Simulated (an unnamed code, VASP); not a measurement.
## Two plane-wave programs on Si17W9

```
CELL_PARAMETERS angstrom
0.00000 0.00000 -7.86683
-4.84349 -4.84349 -3.93341
-4.84349 4.84349 -3.93341
ATOMIC_POSITIONS crystal
Si 0.66493 0.33333 0.68387
Si 0.34881 0.33333 0.31613
Si 0.99888 0.00079 0.33254
Si 0.66493 0.01721 0.00000
Si 0.33143 0.00079 0.66746
Si 0.99888 0.66588 0.66746
Si 0.66634 0.66588 0.33254
Si 0.34881 0.64946 0.00000
Si 0.00173 0.64946 0.00000
Si 0.66778 0.66588 0.66746
Si 0.33524 0.66588 0.33254
Si 0.00173 0.33333 0.31613
Si 0.83333 0.33333 0.00000
Si 0.31786 0.33333 0.68387
Si 0.00032 0.00079 0.66746
Si 0.66778 0.00079 0.33254
Si 0.31786 0.01721 0.00000
W 0.65523 0.68953 0.00000
W 0.33333 0.66815 0.66518
W 0.99852 0.66815 0.33482
W 0.65523 0.33333 0.35620
W 0.33333 0.33333 0.00000
W 0.01143 0.33333 0.64380
W 0.66815 0.99852 0.66518
W 0.33333 0.99852 0.33482
W 0.01143 0.97714 0.00000
```

Change from the starting cell: atom 13 (Si) set half-way to the vacancy, atoms relaxed in the symmetry of that start.

Alike in both runs: functional PBE; k mesh 4 × 4 × 4; occupations gaussian, width 0.1 eV; no spin polarisation.

The unnamed code relaxed the structure, and its values are those at the end. VASP's run is a single point on that final structure, the one shown.

```csv
,VASP,unnamed code
version,VASP 6.6.1,unnamed code
potentials or method,"VASP PAW PBE potentials, release 64 (Si, W_sv)","scalar-relativistic, plane waves, PAW"
plane-wave cutoff (eV),520,420
valence electrons in the cell,194,194
```

```csv
,VASP,unnamed code,unnamed code less VASP
gap on the k mesh at the Fermi level (eV),none,none,-
pressure (GPa),1.3,1.2,-0.08
```

A gap of «none» marks a metal or a gap that the smearing closes. The unnamed code's warnings: stress scf threshold loose.

Spin-orbit coupling is off throughout.

Time and hardware:

|  | unnamed code | VASP |
| --- | --- | --- |
| wall time | 55 s | not given |
| run on | 4 threads | 1 core |
| processor | Intel Xeon at 2.3 GHz | virtual AMD Turin |
| launch command | `dft run input.yaml --threads 4 --pin off --max-ram 2560MiB --backend cpu --events-out ev --progress --plain --runs-dir out` | `mpirun -np 1 vasp_std > vasp.out` |

Each run was timed once on a host shared with other jobs, which can slow it. The unnamed code's time covers its whole relaxation, of 5 steps. The unnamed code was a development build.
